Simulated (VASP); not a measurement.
# SnO (P1) in VASP: notebook

Runs on SnO. Level: PBE+D3(BJ). Tasks: single point, relaxation of cell and atoms.

Everything below comes from runs of VASP 6.6.1. Logs are shortened: lines on timing, memory, paths and dates and some standing lists are left out, and cuts for length are marked.

## (1) The cell of the first run

The typed cell holds 4 atoms: a = 3.818 Å, b = 3.820 Å, c = 4.921 Å, α = 90.79°, β = 89.98°, γ = 90.98°.

## (2) Single point, PBE+D3(BJ)

File INCAR:

```
ALGO = Normal
EDIFF = 1E-6
ENCUT = 600
GGA = PE
GGA_COMPAT = False
ISIF = 2
ISMEAR = 0
IVDW = 12
LASPH = True
LCHARG = True
LELF = True
LREAL = False
LVHAR = True
LWAVE = False
NBANDS = 28
NELM = 120
PREC = Accurate
SIGMA = 0.1
```

File KPOINTS:

```
k-points
0
Gamma
  6 6 4
```

File POSCAR:

```
SnO
1.0
    3.8177943020     -0.0099278848     -0.0092210665
   -0.0552028283      3.8196662877      0.0047057401
    0.0132860560     -0.0738959995      4.9207070707
Sn O
2 2
Direct
    0.5267023488     -0.0073596173      0.2373067943
    0.0064368391      0.4875387296      0.7631256020
   -0.0000140639     -0.0277163846      0.0126135102
    0.5094850500      0.4901211661     -0.0021262799
```

Potentials or basis: VASP PAW PBE potentials, release 64 (Sn_d, O).

The run is started by

```sh
> cat potpaw_PBE.64/Sn_d/POTCAR potpaw_PBE.64/O/POTCAR > POTCAR
> mpirun -np 1 vasp_std > vasp.out
```

OUTCAR:

```text
EDIFF = 1E-6
   ENCUT = 600
   GGA = PE
   ISIF = 2
   ISMEAR = 0
   IVDW = 12
   LASPH = True
   LREAL = False
   NELM = 120
   PREC = Accurate
 IVDW          = 12

 ion  position               nearest neighbor table
   1  0.527  0.993  0.237-   3 2.12   4 2.24   4 2.25   3 2.29   2 3.52   2 3.54   2 3.59   2 3.64
                             2 3.66   2 3.75
   2  0.006  0.488  0.763-   3 2.21   4 2.22   4 2.24   3 2.33   1 3.52   1 3.54   1 3.59   1 3.64
                             1 3.66   1 3.75
   3  1.000  0.972  0.013-   1 2.12   2 2.21   1 2.29   2 2.33
   4  0.509  0.490  0.998-   2 2.22   1 2.24   2 2.24   1 2.25

  LATTYP: Found a triclinic cell.
 ALAT       =     3.8200680682
 B/A-ratio  =     0.9994110780
 C/A-ratio  =     1.2882701949
 COS(alpha) =     0.0003237553
 COS(beta)  =     0.0138213359
 COS(gamma) =     0.0170537633

  Lattice vectors:

 A1 = (   0.0552028283,  -3.8196662877,  -0.0047057401)
 A2 = (   3.8177943020,  -0.0099278848,  -0.0092210665)
 A3 = (   0.0132860560,  -0.0738959995,   4.9207070707)

Analysis of symmetry for initial positions (statically):
=====================================================================
 Subroutine PRICEL returns:
 Original cell was already a primitive cell.

 Routine SETGRP: Setting up the symmetry group for a
 triclinic supercell.

 Subroutine GETGRP returns: Found  1 space group operations
 (whereof  1 operations were pure point group operations)
 out of a pool of  2 trial point group operations.

The static configuration has the point symmetry C_1 .

Analysis of symmetry for dynamics (positions and initial velocities):
=====================================================================
 Subroutine PRICEL returns:
 Original cell was already a primitive cell.

 Routine SETGRP: Setting up the symmetry group for a
 triclinic supercell.

 Subroutine GETGRP returns: Found  1 space group operations
 (whereof  1 operations were pure point group operations)
 out of a pool of  2 trial point group operations.

The dynamic configuration has the point symmetry C_1 .

 Subroutine INISYM returns: Found  1 space group operations
 (whereof  1 operations are pure point group operations),
 and found     1 'primitive' translations

----------------------------------------------------------------------------------------
[... 95 lines left out ...]
   ENCUT  =  600.0 eV  44.10 Ry    6.64 a.u.   7.63  7.63  9.83*2*pi/ulx,y,z
   NELM   =    120;   NELMIN=  2; NELMDL= -5     # of ELM steps
   EDIFF  = 0.1E-05   stopping-criterion for ELM
   LREAL  =      F    real-space projection
   EDIFFG = 0.1E-04   stopping-criterion for IOM
   NSW    =      0    number of steps for IOM
   IBRION =     -1    ionic relax: 0-MD 1-quasi-New 2-CG
   NFREE  =      0    steps in history (QN), initial steepest desc. (CG)
   ISIF   =      2    stress and relaxation
   ISYM   =      2    0-nonsym 1-usesym 2-fastsym
   POTIM  = 0.5000    time-step for ionic-motion
   TEBEG  =    0.0;   TEEND  =   0.0 temperature during run
   PSTRESS=    0.0 pullay stress
   NELECT =      40.0000    total number of electrons
   NUPDOWN=      -1.0000    fix difference up-down
   EMIN   =  10.00;   EMAX   =-10.00  energy-range for DOS
   EFERMI =   0.00;   METHOD = LEGACY
   ISMEAR =     0;   SIGMA  =   0.10  broadening in eV -4-tet -1-fermi 0-gaus
   EFERMI_NEDOS =   21; number of points for ismear=-14 and -15
   IALGO  =     38    algorithm
   IMIX   =      4    mixing-type and parameters
     AMIX     =   0.40;   BMIX     =  1.00
     AMIX_MAG =   1.60;   BMIX_MAG =  1.00
  volume/ion in A,a.u.               =      17.94       121.06
  Fermi-wavevector in a.u.,A,eV,Ry     =   1.347333  2.546090 24.698736  1.815306
  Thomas-Fermi vector in A             =   2.475092
   LORBIT       =      0    0 simple, 1 ext, 2 COOP (PROOUT), +10 PAW based schemes
   GGA     = PE    functional components
   LHFCALC =     F    Hartree Fock is set to
   AEXX    =    0.0000 exact exchange contribution
   IVDW    =    12    specifies the selected vdW correction
   LEPSILON=     F    determine dielectric tensor
   LRPA    =     F    only Hartree local field effects (RPA)
 non-spin polarized calculation
 Gauss-broadening in eV      SIGMA  =   0.10
  energy-cutoff  :      600.00
  volume of cell :       71.76
 maximum number of plane-waves:      2424
 NGX is ok and might be reduce to    32

 number of electron      39.9999986 magnetization

 Free energy of the ion-electron system (eV)
  ---------------------------------------------------
  ext. energy  EPLUGINS =         0.00000000
  ---------------------------------------------------
  free energy    TOTEN  =       -22.63881475 eV

  energy without entropy =      -22.63790374  energy(sigma->0) =      -22.63835924

 E-fermi :   6.9316     XC(G=0): -10.1269

 val. band max:        6.8853197072   @ k =   0.0000   0.0000   0.0000
 cond. band min:       6.9773352900   @ k =   0.5000   0.5000   0.0000
 fundamental gap:      0.0920155828
 Fermi energy:         6.9315747015

 k-point     1 :       0.0000    0.0000    0.0000
  band No.  band energies     occupation
      1     -15.0899      2.00000
      2     -14.7028      2.00000
      3     -14.6886      2.00000
      4     -14.6772      2.00000
      5     -14.6551      2.00000
      6     -14.6356      2.00000
[... 733 lines left out ...]
     27      15.8696      0.00000
     28      15.9860      0.00000

 [... further k-points ...]

------------------------ aborting loop because EDIFF is reached ----------------------------------------

 Edisp (eV)   -0.91655

 E8    (eV) :    -0.3977

  FORCE on cell =-STRESS in cart. coord.  units (eV):
  Direction    XX          YY          ZZ          XY          YZ          ZX
  --------------------------------------------------------------------------------------
  -------------------------------------------------------------------------------------
  Total       1.18298     0.02610    -0.04278     0.65770     0.41085    -0.69914
  in kB      26.41354     0.58281    -0.95516    14.68524     9.17347   -15.61035
  external pressure =        8.68 kB  Pullay stress =        0.00 kB

 VOLUME and BASIS-vectors are now :
 -----------------------------------------------------------------------------
  energy-cutoff  :      600.00
  volume of cell :       71.76
      direct lattice vectors                 reciprocal lattice vectors
     3.817794302 -0.009927885 -0.009221066     0.261939621  0.003786422 -0.000650383
    -0.055202828  3.819666288  0.004705740     0.000690304  0.261808111  0.003929801
     0.013286056 -0.073896000  4.920707071     0.000490197 -0.000243275  0.203217850

 POSITION                                       TOTAL-FORCE (eV/Angst)
 -----------------------------------------------------------------------------------
      1.95920      3.76879      1.16753        -0.566706     -0.036023      0.453468
      0.00780      1.80578      3.75735         0.099650     -0.136053     -0.039861
      3.76424      3.70294      0.05742         0.626157      0.510394     -0.482118
      1.93131      1.79330      4.90785        -0.159101     -0.338317      0.068510
 -----------------------------------------------------------------------------------
    total drift:                                0.000138     -0.000394      0.000062

  FREE ENERGIE OF THE ION-ELECTRON SYSTEM (eV)
  ---------------------------------------------------
  free  energy   TOTEN  =       -23.5553642781 eV

  energy  without entropy=      -23.5544532725  energy(sigma->0) =      -23.55490878
```

OSZICAR:

```text
N       E                     dE             d eps       ncg     rms          rms(c)
DAV:   1     0.435698199062E+03    0.43570E+03   -0.21439E+04  4380   0.235E+03
DAV:   2     0.410398649649E+02   -0.39466E+03   -0.37876E+03  4400   0.573E+02
DAV:   3    -0.231114176107E+02   -0.64151E+02   -0.62821E+02  4804   0.188E+02
DAV:   4    -0.263340107447E+02   -0.32226E+01   -0.32039E+01  4844   0.442E+01
DAV:   5    -0.264123155955E+02   -0.78305E-01   -0.78291E-01  4584   0.748E+00    0.117E+01
DAV:   6    -0.226775309267E+02    0.37348E+01   -0.17230E+01  6932   0.457E+01    0.503E+00
DAV:   7    -0.226586393983E+02    0.18892E-01   -0.20844E+00  4992   0.883E+00    0.248E+00
DAV:   8    -0.226448251473E+02    0.13814E-01   -0.28182E-01  5276   0.368E+00    0.803E-01
DAV:   9    -0.226378382029E+02    0.69869E-02   -0.44626E-02  6896   0.219E+00    0.242E-01
DAV:  10    -0.226391196836E+02   -0.12815E-02   -0.73206E-03  5552   0.799E-01    0.140E-01
DAV:  11    -0.226387836410E+02    0.33604E-03   -0.15506E-03  6352   0.367E-01    0.240E-02
DAV:  12    -0.226388216762E+02   -0.38035E-04   -0.32779E-04  4588   0.104E-01    0.329E-02
DAV:  13    -0.226388147303E+02    0.69459E-05   -0.36583E-05  5736   0.605E-02    0.816E-03
DAV:  14    -0.226388147465E+02   -0.16279E-07   -0.42637E-06  4476   0.146E-02
   1 F= -.23555364E+02 E0= -.23554909E+02  d E =-.911006E-03
```

stdout:

```text
POSCAR found type information on POSCAR SnO
 POSCAR found :  2 types and       4 ions
 scaLAPACK will be used
 LDA part: xc-table for (Slater+PW92), standard interpolation
 POSCAR, INCAR and KPOINTS ok, starting setup
 FFT: planning ... GRIDC
 FFT: planning ... GRID_SOFT
 FFT: planning ... GRID
 WAVECAR not read
 entering main loop
```

It took 2.2 min on 1 thread of Oxide Virtual Turin-like, shared host; peak memory 0.27 GiB.

Results:

* Free energy: -23.5554 eV
* Pressure: 0.9 GPa
* Largest force: 0.941 eV/Å
* Band gap on the k mesh: 0.09 eV (least direct gap 1.93 eV)
* Dispersion energy per atom: -0.229 eV

Forces on the atoms (eV/Å):
```
Sn  -0.567 -0.036  0.453
Sn   0.100 -0.136 -0.040
O    0.626  0.510 -0.482
O   -0.159 -0.338  0.069
```

Stress tensor (GPa, compression positive):
```
 2.64  1.47 -1.56
 1.47  0.06  0.92
-1.56  0.92 -0.10
```

Levels at points of the mesh, in eV from the valence-band top:
| k point | band 17 | band 18 | band 19 | band 20 | band 21 | band 22 | band 23 | band 24 |
| --- | --- | --- | --- | --- | --- | --- | --- | --- |
| (0.00, 0.00, 0.00) | -3.45 | -3.19 | -2.91 | 0.00 | 2.03 | 4.20 | 4.68 | 4.79 |
| (0.50, 0.00, 0.00) | -4.74 | -4.50 | -2.80 | -2.57 | 3.16 | 3.33 | 5.53 | 5.74 |
| (0.00, 0.50, 0.00) | -4.85 | -4.60 | -2.69 | -2.60 | 2.66 | 3.14 | 5.72 | 5.87 |
| (0.50, 0.50, 0.00) | -2.51 | -2.35 | -1.98 | -1.83 | 0.09 | 0.15 | 4.30 | 4.51 |
| (0.00, 0.00, 0.50) | -3.26 | -3.21 | -2.93 | -2.23 | 1.74 | 2.89 | 3.19 | 3.71 |
| (0.50, 0.00, 0.50) | -4.73 | -4.47 | -1.85 | -1.71 | 2.50 | 2.59 | 5.08 | 5.43 |
| (0.00, 0.50, 0.50) | -4.89 | -4.58 | -1.84 | -1.57 | 2.31 | 2.52 | 5.45 | 5.54 |
| (0.50, 0.50, 0.50) | -2.82 | -2.57 | -2.45 | -2.27 | 2.28 | 2.34 | 3.87 | 3.92 |

Caveat: semilocal functionals underestimate gaps, and a narrow one can read as zero; spin-orbit coupling is left out, which moves the levels of the heavy elements. A k mesh can miss the band edges.

## (3) Relaxation of cell and atoms, PBE+D3(BJ)

File INCAR:

```
ALGO = Normal
EDIFF = 1E-7
EDIFFG = -0.05
ENCUT = 600
GGA = PE
GGA_COMPAT = False
IBRION = 2
ISIF = 3
ISMEAR = 0
IVDW = 12
LASPH = True
LCHARG = False
LREAL = False
LWAVE = False
NELM = 120
NELMIN = 4
NSW = 100
PREC = Accurate
SIGMA = 0.1
```

KPOINTS is that of step 2.

POSCAR is that of step 2.

Potentials or basis: VASP PAW PBE potentials, release 64 (Sn_d, O).

The run is started by

```sh
> cat potpaw_PBE.64/Sn_d/POTCAR potpaw_PBE.64/O/POTCAR > POTCAR
> mpirun -np 1 vasp_std > vasp.out
```

It took 15 min on 1 thread of Oxide Virtual Turin-like, shared host; peak memory 0.27 GiB.

It converged, with:

- Free energy: -23.6368 eV
- Relaxed volume: 17.34 Å³/atom
- Relaxed cell: a = 3.853 Å, b = 3.804 Å, c = 4.732 Å, α = 89.89°, β = 90.03°, γ = 89.96°
- Space group after relaxing (to 0.1 Å): P4/nmm (No. 129)
- Energy gained by relaxing: 20.4 meV/atom
- Ionic steps: 12
- Pressure after relaxing: 0.0 GPa
- Largest force after relaxing: 0.021 eV/Å
- Band gap on the k mesh: zero (bands 20 and 21 overlap by 0.10 eV)
- Dispersion energy per atom: -0.237 eV

Forces in eV/Å, atoms in the order of the input:
```
Sn   0.007 -0.008  0.003
Sn   0.002  0.021  0.001
O   -0.010 -0.010 -0.015
O    0.001 -0.003  0.011
```

Stress tensor (GPa, compression positive):
```
 0.06 -0.06  0.03
-0.06  0.04 -0.12
 0.03 -0.12 -0.01
```

Step by step:
| step | energy change (eV) | largest force (eV/Å) | pressure (GPa) | volume (Å³) |
| --- | --- | --- | --- | --- |
| 1 | 0.0000 | 0.9406 | 0.88 | 71.76 |
| 2 | -0.0564 | 0.2502 | -1.63 | 72.77 |
| 3 | -0.0564 | 0.2463 | -1.65 | 72.77 |
| 4 | -0.0668 | 0.2902 | 0.71 | 71.08 |
| 5 | -0.0683 | 0.1841 | 0.08 | 71.51 |
| 6 | -0.0731 | 0.1345 | -0.02 | 71.28 |
| 7 | -0.0761 | 0.1299 | -0.13 | 70.89 |
| 8 | -0.0784 | 0.0686 | -0.25 | 70.59 |
| 9 | -0.0794 | 0.0551 | -0.35 | 70.26 |
| 10 | -0.0805 | 0.1042 | 0.33 | 69.49 |
| 11 | -0.0806 | 0.0920 | 0.23 | 69.60 |
| 12 | -0.0814 | 0.0213 | 0.03 | 69.37 |

Final structure:
```
Sn O
1.0
     3.85329    0.02428   -0.00959
    -0.02130    3.80399    0.03490
     0.00972   -0.03432    4.73180
Sn O
2 2
Cartesian
  1.9486 3.7532 1.2085
  0.0374 1.8198 3.5952
  0.0210 3.7500 0.0613
  1.9673 1.8268 4.7430
```

Levels at points of the mesh, in eV from the Fermi level:
```tsv
k point	band 17	band 18	band 19	band 20	band 21	band 22	band 23	band 24
(0.00, 0.00, 0.00)	-3.33	-3.01	-3.00	0.04	2.25	4.41	4.58	4.82
(0.50, 0.00, 0.00)	-4.63	-4.63	-2.71	-2.71	3.40	3.41	5.84	5.84
(0.00, 0.50, 0.00)	-4.68	-4.68	-2.68	-2.67	3.28	3.29	5.76	5.77
(0.50, 0.50, 0.00)	-2.36	-2.36	-1.86	-1.85	-0.06	-0.06	4.56	4.56
(0.00, 0.00, 0.50)	-3.03	-3.02	-2.91	-2.09	1.80	2.70	2.86	3.59
(0.50, 0.00, 0.50)	-4.58	-4.58	-1.68	-1.67	2.74	2.75	5.30	5.30
(0.00, 0.50, 0.50)	-4.63	-4.63	-1.67	-1.66	2.75	2.77	5.23	5.23
(0.50, 0.50, 0.50)	-2.77	-2.76	-2.36	-2.36	2.31	2.31	4.31	4.32
```

Caveat: semilocal functionals underestimate gaps, and a narrow one can read as zero; spin-orbit coupling is left out, which moves the levels of the heavy elements; the relaxation stopped at a loose force limit of 0.05 eV/Å, so its end isn't a converged minimum.

The gap in the log of VASP goes by the Fermi energy; the results here count the filled bands.